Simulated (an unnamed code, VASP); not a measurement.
# HfSeS: VASP beside the unnamed code

The input POSCAR:

```
HfSeS
1.0
    3.7102804662      0.0000000000      0.0000000000
   -1.8551402331      3.2131971389      0.0000000000
    0.0000000000      0.0000000000     30.6188255920
Hf S Se
1 1 1
Direct
    0.0000000000      0.0000000000      0.2963609552
    0.3333333333      0.6666666667      0.3413978378
    0.6666666667      0.3333333333      0.2440516448
```

Contents of INCAR.step1:

```
SYSTEM = HfSeS
ALGO = Normal
DIPOL = 0.5 0.5 0.294
EDIFF = 1E-5
ENCUT = 400
GGA = PE
GGA_COMPAT = .FALSE.
IDIPOL = 3
ISIF = 2
ISMEAR = 0
LASPH = .TRUE.
LCHARG = .FALSE.
LDIPOL = .TRUE.
LREAL = .FALSE.
LWAVE = .TRUE.
NBANDS = 18
NELM = 120
NELMDL = -8
PREC = Accurate
SIGMA = 0.01
```

Contents of INCAR.step2:

```
SYSTEM = HfSeS
AEXX = 0.4
ALGO = Normal
DIPOL = 0.5 0.5 0.294
EDIFF = 1E-6
ENCUT = 400
GGA = PE
GGA_COMPAT = .FALSE.
HFSCREEN = 0.2078
IDIPOL = 3
ISIF = 2
ISMEAR = 0
ISTART = 1
LASPH = .TRUE.
LCHARG = .FALSE.
LDIPOL = .TRUE.
LHFCALC = .TRUE.
LREAL = .FALSE.
LWAVE = .FALSE.
NBANDS = 18
NELM = 120
PREC = Accurate
PRECFOCK = Normal
SIGMA = 0.01
```

The input KPOINTS:

```
k-points
0
G
  6 6 1
  0 0 0
```

Input for the unnamed code:

```yaml
crystal:
  lattice:
    - [3.7102804662, 0.0, 0.0]
    - [-1.8551402331, 3.2131971389, 0.0]
    - [0.0, 0.0, 30.618825592]
  atoms:
    - { symbol: Hf, position: [0.0, 0.0, 0.2963609552] }
    - { symbol: S, position: [0.3333333333, 0.6666666667, 0.3413978378] }
    - { symbol: Se, position: [0.6666666667, 0.3333333333, 0.2440516448] }
  periodic: [true, true, false]
kpoints:
  mp_grid: { grid: [6, 6, 1] }
hamiltonian:
  xc:
    exchange: pbe
    correlation: pbe
    exx: { coeff: 0.4, omega: 0.2078 }
scf:
  occupations: { method: fixed }
  n_extra_bands: 4
output:
  forces: true
  stress: true
  eigenvalues: true
```

Alike in both runs: task single point; functional PBE-based screened hybrid; k mesh 6 × 6 × 1; no spin polarisation.

|  | VASP | unnamed code |
| --- | --- | --- |
| version | VASP 6.6.1 | unnamed code |
| potentials or method | VASP PAW PBE potentials, release 64 (Hf_pv, S, Se) | plane waves |
| plane-wave cutoff (eV) | 400 | 420 |
| occupations | gaussian, width 0.01 eV | fixed |
| valence electrons in the cell | 22 | 48 |

|  | VASP | unnamed code | unnamed code less VASP |
| --- | --- | --- | --- |
| gap on the k mesh at the Fermi level (eV) | 2.11 | 2.14 | +0.032 |
| rms of the force components (eV/Å) | 0.134 | 0.049 | -0.0847 |

VASP's potentials were made for PBE, not for PBE-based screened hybrid. Atom by atom the forces differ by 0.093 eV/Å (rms over components). VASP's potentials hold 22 valence electrons a cell and the unnamed code's 48, so a difference there can come from the potentials and not from the codes. The unnamed code's warnings: stress exchange threshold loose, stress scf threshold loose.

Spin-orbit coupling is off throughout.

Cost of the runs:

- unnamed code: 131 s of wall time on 4 threads of an Arm Neoverse V1, started by `dft run input.yaml --threads 4 --pin off --max-ram 4608MiB --backend cpu --events-out ev --progress --plain --runs-dir out`.

Each time is that of a single run on a shared host, so it is rough. A time includes anything else that the run computed. The unnamed code was a development build.
